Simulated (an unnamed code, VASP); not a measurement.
# One calculation of Re3Te, two programs

```
Re Te
1.0
     4.03140    0.00000    0.00000
     0.00000    4.03140    0.00000
     0.00000    0.00000    4.03140
Re Te
3 1
Cartesian
  2.0157 2.0157 0.0000
  2.0157 0.0000 2.0157
  0.0000 2.0157 2.0157
  0.0000 0.0000 0.0000
```

Alike in both runs: functional PBE; k mesh 12 × 12 × 12; occupations gaussian, width 0.1 eV; no spin polarisation.

The unnamed code relaxed the structure, and its values are those at the end. VASP's run is a single point on that final structure, the one shown.

|  | VASP | unnamed code |
| --- | --- | --- |
| version | VASP 6.6.1 | unnamed code |
| potentials or method | VASP PAW PBE potentials, release 64 (Re, Te) | scalar-relativistic, plane waves, PAW |
| plane-wave cutoff (eV) | 520 | 420 |
| valence electrons in the cell | 27 | 61 |

|  | VASP | unnamed code | unnamed code less VASP |
| --- | --- | --- | --- |
| gap on the k mesh at the Fermi level (eV) | none | none | - |
| pressure (GPa) | 0.0 | 0.0 | -0.05 |

A gap of «none» marks a metal or a gap that the smearing closes. VASP's potentials hold 27 valence electrons a cell and the unnamed code's 61, so a difference there can come from the potentials and not from the codes.

Spin-orbit coupling is off throughout.

Time and hardware:

|  | unnamed code | VASP |
| --- | --- | --- |
| wall time | 29 s | not given |
| run on | 1 thread | 1 core |
| processor | Intel Xeon 6975P-C (Granite Rapids) | Intel Xeon 6975P-C (Granite Rapids) |
| launch command | `dft run input.yaml --threads 1 --pin off --max-ram 2048MiB --backend cpu --events-out ev --progress --plain --runs-dir out` | `mpirun -np 1 vasp_std > vasp.out` |

Each run was timed once on a shared host, so it is rough. The unnamed code's time covers its whole relaxation, of 4 steps. The unnamed code was a development build.
